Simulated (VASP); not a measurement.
# Tl2Cl (Fd-3m) in VASP: single point with PBE

Aim: the single point of Tl2Cl with PBE.

Program: VASP 6.6.1. These are calculated values, not measurements. Logs are shortened: lines on timing, memory, paths and dates and some standing lists are left out, and cuts for length are marked.

## 1. The cell of the first run

Symmetry: Fd-3m, No. 227, cubic system. The conventional cell has a = 8.787 Å, b = 8.787 Å, c = 8.787 Å, α = 90.00°, β = 90.00°, γ = 90.00°. Within 4.1 Å of Tl (site symmetry -3m) lie 6 Tl at 3.11 Å and 6 Cl at 3.64 Å. Within 4.8 Å of Cl (site symmetry -43m) lie 12 Tl at 3.64 Å and 4 Cl at 3.80 Å.

## 2. Single point, PBE

INCAR

```
PREC = Accurate ; ENCUT = 500
EDIFF = 1E-6 ; ISMEAR = 0
SIGMA = 0.1 ; LREAL = False
LASPH = True ; NELM = 120
ALGO = Normal ; ISIF = 2
LWAVE = False ; LCHARG = True
GGA = PE ; LELF = True
LVHAR = True ; NBANDS = 42
GGA_COMPAT = False
```

KPOINTS

```
regular mesh
0
Gamma
  4 4 4
```

POSCAR

```
Tl2Cl
1.0
    0.0000000000      4.3935486418      4.3935486418
    4.3935486418      0.0000000000      4.3935486418
    4.3935486418      4.3935486418      0.0000000000
Tl Cl
4 2
Direct
    0.6250000000      0.6250000000      0.6250000000
    0.1250000000      0.6250000000      0.6250000000
    0.6250000000      0.6250000000      0.1250000000
    0.6250000000      0.1250000000      0.6250000000
    0.0000000000      0.0000000000      0.0000000000
    0.2500000000      0.2500000000      0.2500000000
```

Potentials or basis: VASP PAW PBE potentials, release 64 (Tl_d, Cl).

Command:

```bash
$ cat potpaw_PBE.64/Tl_d/POTCAR potpaw_PBE.64/Cl/POTCAR > POTCAR
$ mpirun -np 1 vasp_std > vasp.out
```

OUTCAR:

```text
PREC = Accurate
   ENCUT = 500
   EDIFF = 1E-6
   ISMEAR = 0
   LREAL = False
   LASPH = True
   NELM = 120
   ISIF = 2
   GGA = PE

 ion  position               nearest neighbor table
   1  0.625  0.625  0.625-   2 3.11   3 3.11   4 3.11   3 3.11   4 3.11   2 3.11
   2  0.125  0.625  0.625-   1 3.11   3 3.11   4 3.11   1 3.11   3 3.11   4 3.11
   3  0.625  0.625  0.125-   1 3.11   1 3.11   2 3.11   4 3.11   4 3.11   2 3.11
   4  0.625  0.125  0.625-   1 3.11   3 3.11   1 3.11   2 3.11   3 3.11   2 3.11
   5  0.000  0.000  0.000-
   6  0.250  0.250  0.250-

  LATTYP: Found a face centered cubic cell.
 ALAT       =     8.7870972836

  Lattice vectors:

 A1 = (   0.0000000000,   4.3935486418,   4.3935486418)
 A2 = (   4.3935486418,   0.0000000000,   4.3935486418)
 A3 = (   4.3935486418,   4.3935486418,   0.0000000000)

Analysis of symmetry for initial positions (statically):
=====================================================================
 Subroutine PRICEL returns:
 Original cell was already a primitive cell.

 Routine SETGRP: Setting up the symmetry group for a
 face centered cubic supercell.

 Subroutine GETGRP returns: Found 48 space group operations
 (whereof 24 operations were pure point group operations)
 out of a pool of 48 trial point group operations.

The static configuration has the point symmetry T_d .
 The point group associated with its full space group is O_h .

Analysis of symmetry for dynamics (positions and initial velocities):
=====================================================================
 Subroutine PRICEL returns:
 Original cell was already a primitive cell.

 Routine SETGRP: Setting up the symmetry group for a
 face centered cubic supercell.

 Subroutine GETGRP returns: Found 48 space group operations
 (whereof 24 operations were pure point group operations)
 out of a pool of 48 trial point group operations.

The dynamic configuration has the point symmetry T_d .
 The point group associated with its full space group is O_h .

 Subroutine INISYM returns: Found 48 space group operations
 (whereof 24 operations are pure point group operations),
 and found     1 'primitive' translations

----------------------------------------------------------------------------------------

                                     Primitive cell

  volume of cell :     169.6197

  direct lattice vectors                    reciprocal lattice vectors
     0.000000000  4.393548642  4.393548642    -0.113803224  0.113803224  0.113803224
     4.393548642  0.000000000  4.393548642     0.113803224 -0.113803224  0.113803224
     4.393548642  4.393548642  0.000000000     0.113803224  0.113803224 -0.113803224

  length of vectors
     6.213416076  6.213416076  6.213416076     0.197112966  0.197112966  0.197112966

  position of ions in fractional coordinates (direct lattice)
     0.625000000  0.625000000  0.625000000
     0.125000000  0.625000000  0.625000000
     0.625000000  0.625000000  0.125000000
     0.625000000  0.125000000  0.625000000
     0.000000000  0.000000000  0.000000000
     0.250000000  0.250000000  0.250000000

  ion indices of the primitive-cell ions
   primitive index   ion index
                 1           1
                 2           2
                 3           3
                 4           4
                 5           5
                 6           6

----------------------------------------------------------------------------------------

 KPOINTS: regular mesh

Automatic generation of k-mesh.
 Grid dimensions read from file:
 generate k-points for:    4    4    4

 Generating k-lattice:

  Cartesian coordinates                     Fractional coordinates (reciprocal lattice)
    -0.028450806  0.028450806  0.028450806     0.250000000  0.000000000  0.000000000
     0.028450806 -0.028450806  0.028450806     0.000000000  0.250000000  0.000000000
     0.028450806  0.028450806 -0.028450806     0.000000000  0.000000000  0.250000000

  Length of vectors
     0.049278241  0.049278241  0.049278241

  Shift w.r.t. Gamma in fractional coordinates (k-lattice)
     0.000000000  0.000000000  0.000000000

 Subroutine IBZKPT returns following result:
 ===========================================

 Found      8 irreducible k-points:

 Following reciprocal coordinates:
            Coordinates               Weight
  0.000000  0.000000  0.000000      1.000000
  0.250000  0.000000  0.000000      8.000000
  0.500000  0.000000  0.000000      4.000000
  0.250000  0.250000  0.000000      6.000000
  0.500000  0.250000  0.000000     24.000000
 -0.250000  0.250000  0.000000     12.000000
  0.500000  0.500000  0.000000      3.000000
 -0.250000  0.500000  0.250000      6.000000
   k-points           NKPTS =      8   k-points in BZ     NKDIM =      8   number of bands    NBANDS=     42
   number of dos      NEDOS =    301   number of ions     NIONS =      6
   total plane-waves  NPLWV = 110592
   dimension x,y,z NGX =    48 NGY =   48 NGZ =   48
   dimension x,y,z NGXF=    96 NGYF=   96 NGZF=   96
   ions per type =               4   2
   NGX,Y,Z   is equivalent  to a cutoff of  12.84, 12.84, 12.84 a.u.
   NGXF,Y,Z  is equivalent  to a cutoff of  25.69, 25.69, 25.69 a.u.
 SYSTEM =  unknown system
   PREC   = accura    normal or accurate (medium, high low for compatibility)
   ISTART =      0    job   : 0-new  1-cont  2-samecut
   ICHARG =      2    charge: 1-file 2-atom 10-const
   ISPIN  =      1    spin polarized calculation?
   LNONCOLLINEAR =      F non collinear calculations
   LSORBIT =      F    spin-orbit coupling
   LASPH  =      T    aspherical Exc in radial PAW
   ENCUT  =  500.0 eV  36.75 Ry    6.06 a.u.  11.33 11.33 11.33*2*pi/ulx,y,z
   NELM   =    120;   NELMIN=  2; NELMDL= -5     # of ELM steps
   EDIFF  = 0.1E-05   stopping-criterion for ELM
   LREAL  =      F    real-space projection
   EDIFFG = 0.1E-04   stopping-criterion for IOM
   NSW    =      0    number of steps for IOM
   IBRION =     -1    ionic relax: 0-MD 1-quasi-New 2-CG
   NFREE  =      0    steps in history (QN), initial steepest desc. (CG)
   ISIF   =      2    stress and relaxation
   ISYM   =      2    0-nonsym 1-usesym 2-fastsym
   POTIM  = 0.5000    time-step for ionic-motion
   TEBEG  =    0.0;   TEEND  =   0.0 temperature during run
   PSTRESS=    0.0 pullay stress
   NELECT =      66.0000    total number of electrons
   NUPDOWN=      -1.0000    fix difference up-down
   EMIN   =  10.00;   EMAX   =-10.00  energy-range for DOS
   EFERMI =   0.00;   METHOD = LEGACY
   ISMEAR =     0;   SIGMA  =   0.10  broadening in eV -4-tet -1-fermi 0-gaus
   EFERMI_NEDOS =   21; number of points for ismear=-14 and -15
   IALGO  =     38    algorithm
   IMIX   =      4    mixing-type and parameters
     AMIX     =   0.40;   BMIX     =  1.00
     AMIX_MAG =   1.60;   BMIX_MAG =  1.00
  volume/ion in A,a.u.               =      28.27       190.78
  Fermi-wavevector in a.u.,A,eV,Ry     =   1.195173  2.258549 19.435080  1.428438
  Thomas-Fermi vector in A             =   2.331145
   LORBIT       =      0    0 simple, 1 ext, 2 COOP (PROOUT), +10 PAW based schemes
   GGA     = PE    functional components
   LHFCALC =     F    Hartree Fock is set to
   AEXX    =    0.0000 exact exchange contribution
   IVDW    =     0    specifies the selected vdW correction
   LEPSILON=     F    determine dielectric tensor
   LRPA    =     F    only Hartree local field effects (RPA)
 non-spin polarized calculation
 Gauss-broadening in eV      SIGMA  =   0.10
  energy-cutoff  :      500.00
  volume of cell :      169.62
 maximum number of plane-waves:      4336
 NGX is ok and might be reduce to    48

 number of electron      65.9999993 magnetization

 Free energy of the ion-electron system (eV)
  ---------------------------------------------------
  ext. energy  EPLUGINS =         0.00000000
  ---------------------------------------------------
  free energy    TOTEN  =       -14.33716144 eV

  energy without entropy =      -14.32673302  energy(sigma->0) =      -14.33194723

 E-fermi :   4.8185     XC(G=0):  -9.4431

 val. band max:        4.7832578836   @ k =   0.5000   0.5000   0.0000
 cond. band min:       5.4655827428   @ k =   0.0000   0.0000   0.0000
 fundamental gap:      0.6823248593
 Fermi energy:         4.8184974898

 k-point     1 :       0.0000    0.0000    0.0000
  band No.  band energies     occupation
      1      -9.7400      2.00000
      2      -9.3764      2.00000
      3      -7.9436      2.00000
      4      -7.4791      2.00000
      5      -7.4791      2.00000
      6      -7.4791      2.00000
[... 34 lines left out ...]
     41      13.2248      0.00000
     42      13.2248      0.00000

 k-point     2 :       0.2500    0.0000    0.0000
  band No.  band energies     occupation
      1      -9.6905      2.00000
      2      -9.4200      2.00000
      3      -7.8118      2.00000
      4      -7.4236      2.00000
      5      -7.4212      2.00000
      6      -7.4212      2.00000
[... 34 lines left out ...]
     41      12.2519      0.00000
     42      12.5331      0.00000

 k-point     3 :       0.5000    0.0000    0.0000
  band No.  band energies     occupation
      1      -9.6242      2.00000
      2      -9.4787      2.00000
      3      -7.6865      2.00000
      4      -7.3988      2.00000
      5      -7.3988      2.00000
      6      -7.2548      2.00000
[... 34 lines left out ...]
     41       9.3349      0.00000
     42      11.6805      0.00000

 k-point     4 :       0.2500    0.2500    0.0000
  band No.  band energies     occupation
      1      -9.6742      2.00000
      2      -9.4339      2.00000
      3      -7.7499      2.00000
      4      -7.4502      2.00000
      5      -7.3548      2.00000
      6      -7.3318      2.00000
[... 34 lines left out ...]
     41      11.3995      0.00000
     42      12.1137      0.00000

 k-point     5 :       0.5000    0.2500    0.0000
  band No.  band energies     occupation
      1      -9.6037      2.00000
      2      -9.4962      2.00000
      3      -7.5656      2.00000
      4      -7.3624      2.00000
      5      -7.3298      2.00000
      6      -7.2617      2.00000
[... 34 lines left out ...]
     41      11.1870      0.00000
     42      11.4008      0.00000

 k-point     6 :      -0.2500    0.2500    0.0000
  band No.  band energies     occupation
      1      -9.6303      2.00000
      2      -9.4724      2.00000
      3      -7.6375      2.00000
      4      -7.3757      2.00000
      5      -7.3677      2.00000
      6      -7.2678      2.00000
[... 34 lines left out ...]
     41      11.4640      0.00000
     42      11.9252      0.00000

 k-point     7 :       0.5000    0.5000    0.0000
  band No.  band energies     occupation
      1      -9.5486      2.00000
      2      -9.5486      2.00000
      3      -7.4567      2.00000
      4      -7.4567      2.00000
      5      -7.1395      2.00000
      6      -7.1395      2.00000
[... 34 lines left out ...]
     41       8.9352      0.00000
     42       8.9352      0.00000

 k-point     8 :      -0.2500    0.5000    0.2500
  band No.  band energies     occupation
      1      -9.5484      2.00000
      2      -9.5484      2.00000
      3      -7.3452      2.00000
      4      -7.3452      2.00000
      5      -7.3177      2.00000
      6      -7.3177      2.00000
[... 34 lines left out ...]
     41      11.2745      0.00000
     42      11.2745      0.00000

------------------------ aborting loop because EDIFF is reached ----------------------------------------

  FORCE on cell =-STRESS in cart. coord.  units (eV):
  Direction    XX          YY          ZZ          XY          YZ          ZX
  --------------------------------------------------------------------------------------
  -------------------------------------------------------------------------------------
  Total        4.6162736      4.6162736      4.6162736      0.0000000     -0.0000000      0.0000000
  in kB       43.6039475     43.6039475     43.6039475      0.0000000     -0.0000000      0.0000000
  external PRESSURE =      43.6039475 kB  Pullay stress =       0.0000000 kB

 VOLUME and BASIS-vectors are now :
 -----------------------------------------------------------------------------
  energy-cutoff  :      500.00
  volume of cell :      169.62
      direct lattice vectors                 reciprocal lattice vectors
     0.000000000  4.393548642  4.393548642    -0.113803224  0.113803224  0.113803224
     4.393548642  0.000000000  4.393548642     0.113803224 -0.113803224  0.113803224
     4.393548642  4.393548642  0.000000000     0.113803224  0.113803224 -0.113803224

 POSITION                                       TOTAL-FORCE (eV/Angst)
 -----------------------------------------------------------------------------------
      5.49194      5.49194      5.49194         0.000000      0.000000      0.000000
      5.49194      3.29516      3.29516         0.000000      0.000000      0.000000
      3.29516      3.29516      5.49194         0.000000      0.000000      0.000000
      3.29516      5.49194      3.29516         0.000000      0.000000      0.000000
      0.00000      0.00000      0.00000         0.000000      0.000000      0.000000
      2.19677      2.19677      2.19677        -0.000000     -0.000000     -0.000000
 -----------------------------------------------------------------------------------
    total drift:                                0.000000      0.000000     -0.000000

  FREE ENERGIE OF THE ION-ELECTRON SYSTEM (eV)
  ---------------------------------------------------
  free  energy   TOTEN  =       -14.3371614357 eV

  energy  without entropy=      -14.3267330167  energy(sigma->0) =      -14.33194723
```

Wall time 65 s (1 thread of Intel Xeon 8481C, shared host); peak memory 0.32 GiB.

What came out:

```
Free energy            : -14.3372 eV
Pressure               : 4.4 GPa
Band gap on the k mesh : zero (bands 33 and 34 overlap by 1.29 eV)
```

Caveat: the cell stands under pressure; spin-orbit coupling is left out, which moves the levels of the heavy elements.

The gap in the log of VASP goes by the Fermi energy; the results here count the filled bands.